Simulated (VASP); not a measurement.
The system is Hg.

```xyz
1
Lattice="-1.8767 1.8767 1.9168 1.8767 -1.8767 1.9168 1.8767 1.8767 -1.9168" Properties=species:S:1:pos:R:3 pbc="T T T"
Hg    0.0000    0.0000    1.9168
```

- Program: VASP 6.6.1
- Task: relaxation of volume and atoms at fixed shape
- Functional: PBE
- Potentials or basis: VASP PAW PBE potentials, release 64 (Hg)
- Cutoff: 500 eV
- k mesh: 5 × 5 × 5, shifted
- Occupations: methfessel-paxton, width 0.05 eV
- Spin: no spin polarisation

At the start: pressure -2.0 GPa; volume 27.01 Å³/atom.

**Question.** How do energy, volume and symmetry change on relaxing?

**Answer.** Over 3 steps the energy falls by 10.9 meV/atom and the volume is 25.36 Å³/atom (-6.1 %); space group Im-3m (No. 229, to 0.1 Å) before and after.

Step by step:
| step | energy change (eV) | largest force (eV/Å) | pressure (GPa) | volume (Å³) |
| --- | --- | --- | --- | --- |
| 1 | 0.0000 | 0.0000 | -1.96 | 27.01 |
| 2 | -0.0102 | 0.0000 | -0.53 | 25.73 |
| 3 | -0.0109 | 0.0000 | -0.01 | 25.36 |

Final structure:
```yaml
crystal:
  lattice:
    - [-1.83792, 1.83792, 1.87720]
    - [1.83792, -1.83792, 1.87720]
    - [1.83792, 1.83792, -1.87720]
  atoms:
    - { symbol: Hg, position: [0.50000, 0.50000, 0.00000] }
```

Caveat: the k points lie up to 0.48 Å⁻¹ apart in the final cell, too coarse for converged energies and pressures of a metal.

Run time: the PBE cell relaxation behind this took 18 s of wall time on one MPI rank of Intel Xeon 8259CL. Launch command: `mpirun -np 1 vasp_std > vasp.out`. The host was shared with other jobs.
